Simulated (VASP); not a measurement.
# Mo3F in VASP: notebook

The runs below take Mo3F through single point, with PBE.

All numbers are computed with VASP 6.6.1; they aren't measurements. Logs are shortened: lines on timing, memory, paths and dates and some standing lists are left out, and cuts for length are marked.

### 1 The cell of the first run

The cell holds a slab with vacuum, 4 atoms: a = 2.737 Å, b = 2.737 Å, c = 21.308 Å, α = 90.00°, β = 90.00°, γ = 109.47°.

### 2 Single point, PBE, collinear spin

Contents of INCAR:

```
SYSTEM = Mo3F
ALGO = Fast ; DIPOL = 0.5 0.5 0.336
EDIFF = 1E-6 ; ENCUT = 520
GGA = PE ; IDIPOL = 3
ISIF = 2 ; ISMEAR = 0
ISPIN = 2 ; LASPH = .True.
LCHARG = .False. ; LDIPOL = .True.
LMAXMIX = 4 ; LORBIT = 11
LREAL = .False. ; LWAVE = .False.
MAGMOM = 0 0 0 1 ; NBANDS = 36
NELM = 150 ; PREC = Accurate
SIGMA = 0.1
```

Contents of KPOINTS:

```
k-points
0
Gamma
  10 10 1
  0 0 0
```

Contents of POSCAR:

```
Mo3F
1.0
    2.7370203482      0.0000000000      0.0000000000
   -0.9123401161      2.5804875313      0.0000000000
    0.0000000000      0.0000000000     21.3082144315
Mo F
3 1
Direct
    0.5000000000      0.5000000000      0.1877210319
    0.0000000000      0.0000000000      0.2888163121
    0.5000000000      0.5000000000      0.3899066465
    1.1666666667      0.5000000000      0.4790741366
```

Potentials or basis: VASP PAW PBE potentials, release 64 (Mo_sv, F).

Launch:

```console
$ cat potpaw_PBE.64/Mo_sv/POTCAR potpaw_PBE.64/F/POTCAR > POTCAR
$ mpirun -np 1 vasp_std > vasp.out
```

OUTCAR:

```text
SYSTEM = Mo3F
   EDIFF = 1E-6
   ENCUT = 520
   GGA = PE
   ISIF = 2
   ISMEAR = 0
   ISPIN = 2
   LASPH = .True.
   LORBIT = 11
   LREAL = .False.
   NELM = 150
   PREC = Accurate

 ion  position               nearest neighbor table
   1  0.500  0.500  0.188-   2 2.67   2 2.67   2 3.10   2 3.10
   2  0.000  0.000  0.289-   3 2.67   3 2.67   1 2.67   1 2.67   3 3.10   3 3.10   1 3.10   1 3.10

   3  0.500  0.500  0.390-   4 2.11   4 2.63   2 2.67   2 2.67   2 3.10   2 3.10
   4  0.167  0.500  0.479-   3 2.11   3 2.63

  LATTYP: Found a base centered orthorhombic cell.
 ALAT       =     3.1604388696
 B/A-ratio  =     1.4142135624
 C/A-ratio  =     6.7421694614

  Lattice vectors:

 A1 = (   2.7370203482,   0.0000000000,   0.0000000000)
 A2 = (  -0.9123401161,   2.5804875313,   0.0000000000)
 A3 = (   0.0000000000,   0.0000000000,  21.3082144315)

Analysis of symmetry for initial positions (statically):
=====================================================================
 Subroutine PRICEL returns:
 Original cell was already a primitive cell.

 Routine SETGRP: Setting up the symmetry group for a
 base centered orthorhombic supercell.

 Subroutine GETGRP returns: Found  1 space group operations
 (whereof  1 operations were pure point group operations)
 out of a pool of  8 trial point group operations.

The static configuration has the point symmetry C_1 .

Analysis of symmetry for dynamics (positions and initial velocities):
=====================================================================
 Subroutine PRICEL returns:
 Original cell was already a primitive cell.

 Routine SETGRP: Setting up the symmetry group for a
 base centered orthorhombic supercell.

 Subroutine GETGRP returns: Found  1 space group operations
 (whereof  1 operations were pure point group operations)
 out of a pool of  8 trial point group operations.

The dynamic configuration has the point symmetry C_1 .

Analysis of structural, dynamic, and magnetic symmetry:
=====================================================================
 Subroutine PRICEL returns:
 Original cell was already a primitive cell.

 Routine SETGRP: Setting up the symmetry group for a
 base centered orthorhombic supercell.

 Subroutine GETGRP returns: Found  1 space group operations
 (whereof  1 operations were pure point group operations)
 out of a pool of  8 trial point group operations.
[... 138 lines left out ...]
 Gauss-broadening in eV      SIGMA  =   0.10
  energy-cutoff  :      520.00
  volume of cell :      150.50
 maximum number of plane-waves:      4094
   NGX = 11   NGY = 11   NGZ = 79

 dipolmoment           0.000000      0.000000     -0.005341 electrons x Angstroem

 number of electron      48.9999999 magnetization       0.0088409

 number of electron      48.9999999 magnetization      -0.0016390

 dipolmoment           0.000000      0.000000      0.154998 electrons x Angstroem

 Free energy of the ion-electron system (eV)
  ---------------------------------------------------
  ext. energy  EPLUGINS =         0.00000000
  ---------------------------------------------------
  free energy    TOTEN  =       -35.16744479 eV

  energy without entropy =      -35.14872503  energy(sigma->0) =      -35.15808491

 E-fermi :  -0.2171     XC(G=0):  -5.5762

 val. band max:       -0.2264478185   @ k =   0.1000   0.1000   0.0000
 cond. band min:      -0.2066606769   @ k =   0.4000   0.2000   0.0000
 fundamental gap:      0.0197871416
 Fermi energy:        -0.2171351128

 spin component 1

 k-point     1 :       0.0000    0.0000    0.0000
  band No.  band energies     occupation
      1     -61.7264      1.00000
      2     -61.4218      1.00000
      3     -61.1907      1.00000
      4     -36.1717      1.00000
      5     -35.6147      1.00000
      6     -35.3432      1.00000
[... 925 lines left out ...]
     35       6.3156      0.00000
     36       9.7707      0.00000

 [... further k-points ...]

 spin component 2

 k-point     1 :       0.0000    0.0000    0.0000
  band No.  band energies     occupation
      1     -61.7264      1.00000
      2     -61.4220      1.00000
      3     -61.1910      1.00000
      4     -36.1718      1.00000
      5     -35.6150      1.00000
      6     -35.3433      1.00000
[... 925 lines left out ...]
     35       6.2659      0.00000
     36       9.7016      0.00000

 [... further k-points ...]

------------------------ aborting loop because EDIFF is reached ----------------------------------------

 vacuum level on the upper side and lower side of the slab       (xc-potential included)         1.965        -1.933

  FORCE on cell =-STRESS in cart. coord.  units (eV):
  Direction    XX          YY          ZZ          XY          YZ          ZX
  --------------------------------------------------------------------------------------
  -------------------------------------------------------------------------------------
  Total       -2.3221562     -0.1757184     -4.3207920      0.2101803      0.0314076     -0.1569505
  in kB      -24.7215191     -1.8706861    -45.9988625      2.2375654      0.3343637     -1.6708845
  external PRESSURE =     -24.1970226 kB  Pullay stress =       0.0000000 kB

 VOLUME and BASIS-vectors are now :
 -----------------------------------------------------------------------------
  energy-cutoff  :      520.00
  volume of cell :      150.50
      direct lattice vectors                 reciprocal lattice vectors
     2.737020348  0.000000000  0.000000000     0.365360820  0.129174557  0.000000000
    -0.912340116  2.580487531  0.000000000     0.000000000  0.387523671  0.000000000
     0.000000000  0.000000000 21.308214432     0.000000000  0.000000000  0.046930258

 POSITION                                       TOTAL-FORCE (eV/Angst)
 -----------------------------------------------------------------------------------
      0.91234      1.29024      4.00000        -0.037497     -0.018639      0.014781
      0.00000      0.00000      6.15416         0.212449      0.053445     -0.393312
      0.91234      1.29024      8.30821        -0.247803     -0.070164      3.037756
      0.00000      1.29024     10.20821         0.072851      0.035358     -2.659225
 -----------------------------------------------------------------------------------
    total drift:                               -0.000100      0.000255      0.000303

  FREE ENERGIE OF THE ION-ELECTRON SYSTEM (eV)
  ---------------------------------------------------
  free  energy   TOTEN  =       -35.1674447949 eV

  energy  without entropy=      -35.1487250296  energy(sigma->0) =      -35.15808491

 vacuum level on the upper side and lower side of the slab         8.275         4.095

 total charge

# of ion       s       p       d       tot
------------------------------------------
    1        2.375   6.129   3.912  12.416
    2        2.386   6.217   3.948  12.551
    3        2.343   6.157   3.847  12.347
    4        1.750   4.230   0.000   5.980
--------------------------------------------------
tot          8.854  22.734  11.707  43.294

 magnetization (x)

# of ion       s       p       d       tot
------------------------------------------
    1       -0.000  -0.000  -0.000  -0.000
    2       -0.000  -0.000  -0.000  -0.000
    3       -0.000  -0.000  -0.000  -0.000
    4       -0.000  -0.000   0.000  -0.000
--------------------------------------------------
tot         -0.000  -0.000  -0.001  -0.001
```

It took 18 min on 1 thread of AMD EPYC 9755, shared host; peak memory 0.51 GiB.

Results:

```
Free energy                                           : -35.1674 eV
Largest force                                         : 3.049 eV/Å
Net moment                                            : 0.00 μB per cell
Valence electrons inside the program's atomic spheres : Mo 12.42, 12.55, 12.35; F 5.98
```

Forces on the atoms (eV/Å):
```
Mo  -0.037 -0.019  0.015
Mo   0.212  0.053 -0.393
Mo  -0.248 -0.070  3.038
F    0.073  0.035 -2.659
```

### 3 Single point, PBE, collinear spin

Contents of INCAR:

```
SYSTEM = Mo3F
PREC = Accurate
ENCUT = 520
EDIFF = 1E-7
ISMEAR = 0
SIGMA = 0.1
LREAL = .FALSE.
LASPH = .TRUE.
NELM = 150
ALGO = Normal
ISIF = 2
LWAVE = .FALSE.
LCHARG = .FALSE.
ISPIN = 2
MAGMOM = 0 0 0 1
LORBIT = 11
LMAXMIX = 4
LDIPOL = .TRUE.
IDIPOL = 3
DIPOL = 0.5 0.5 0.359
GGA = PE
NBANDS = 36
```

Contents of KPOINTS:

```
regular mesh
0
G
  10 10 1
  0 0 0
```

POSCAR: that of step 2 with these lines changed.

```diff
@@ -11,2 +11,2 @@
     0.5000000000      0.5000000000      0.3899066465
-    1.1666666667      0.5000000000      0.4790741366
+    1.3333333333      0.5000000000      0.5715267448
```

Potentials or basis: VASP PAW PBE potentials, release 64 (Mo_sv, F).

Launch:

```console
$ cat potpaw_PBE.64/Mo_sv/POTCAR potpaw_PBE.64/F/POTCAR > POTCAR
$ mpirun -np 1 vasp_std > vasp.out
```

Wall time 59 min (1 thread of Oxide Virtual Turin-like, shared host); peak memory 0.53 GiB.

Results (log left out):

```yaml
Free_energy: -31.3434 eV
Largest_force: 0.441 eV/Å
Net_moment: 0.00 μB per cell
Valence_electrons_inside_the_program's_atomic_spheres: Mo 12.41, 12.54, 12.40; F 5.78
```

Forces on the atoms (eV/Å):
```
Mo  -0.001  0.000 -0.088
Mo   0.005  0.000  0.117
Mo  -0.012 -0.004  0.413
F    0.008  0.004 -0.441
```

Levels at points of the mesh, in eV from the Fermi level:
Spin up:
```tsv
k point	band 21	band 22	band 23	band 24	band 25	band 26	band 27	band 28
(0.00, 0.00, 0.00)	-1.19	-0.85	-0.74	0.11	0.22	0.26	1.32	1.43
(0.50, 0.00, 0.00)	-0.99	-0.30	0.09	0.32	1.29	1.60	1.70	1.99
(0.00, 0.50, 0.00)	-0.99	-0.29	0.09	0.32	1.29	1.60	1.70	1.99
(0.50, 0.50, 0.00)	-0.50	-0.24	-0.12	0.32	0.84	1.33	2.76	2.84
```
Spin down:
| k point | band 20 | band 21 | band 22 | band 23 | band 24 | band 25 | band 26 | band 27 | band 28 | band 29 |
| --- | --- | --- | --- | --- | --- | --- | --- | --- | --- | --- |
| (0.00, 0.00, 0.00) | -1.25 | -1.19 | -0.85 | -0.74 | 0.11 | 0.22 | 0.26 | 1.32 | 1.43 | 1.47 |
| (0.50, 0.00, 0.00) | -1.44 | -0.99 | -0.30 | 0.09 | 0.32 | 1.29 | 1.60 | 1.70 | 1.99 | 2.22 |
| (0.00, 0.50, 0.00) | -1.44 | -0.99 | -0.29 | 0.09 | 0.32 | 1.29 | 1.60 | 1.70 | 1.99 | 2.22 |
| (0.50, 0.50, 0.00) | -1.44 | -0.50 | -0.24 | -0.12 | 0.32 | 0.84 | 1.33 | 2.76 | 2.84 | 3.04 |
